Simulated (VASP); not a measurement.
Input of a VASP 6.6.1 run:

Contents of INCAR:

```
SYSTEM = GaP
ALGO = Normal ; EDIFF = 1E-6
ENCUT = 500 ; GGA = PE
GGA_COMPAT = .FALSE. ; ISIF = 2
ISMEAR = 0 ; LASPH = .TRUE.
LCHARG = .FALSE. ; LREAL = .FALSE.
LWAVE = .FALSE. ; NBANDS = 16
NELM = 120 ; PREC = Accurate
SIGMA = 0.02
```

Contents of KPOINTS:

```
k-points
0
G
  8 8 8
  0 0 0
```

Contents of POSCAR:

```
GaP
1.0
    0.0000000000      2.7529841030      2.7529841030
    2.7529841030      0.0000000000      2.7529841030
    2.7529841030      2.7529841030      0.0000000000
Ga P
1 1
Direct
    0.0000000000      0.0000000000      0.0000000000
    0.2500000000      0.2500000000      0.2500000000
```

Potentials or basis: VASP PAW PBE potentials, release 64 (Ga_d, P).

Launch:

```bash
$ cat potpaw_PBE.64/Ga_d/POTCAR potpaw_PBE.64/P/POTCAR > POTCAR
$ mpirun -np 1 vasp_std > vasp.out
```

Task: What does it give for the pressure?

Result: -0.1 GPa.

Task: What does it give for the band gap on the k mesh?

Result: 1.58 eV.

A k mesh can miss the band edges.

Run time: the PBE single point behind this (2 atoms in its input) took 8.8 s of wall time on one MPI rank of Intel Xeon 8481C. The host was shared, so the time is rough.
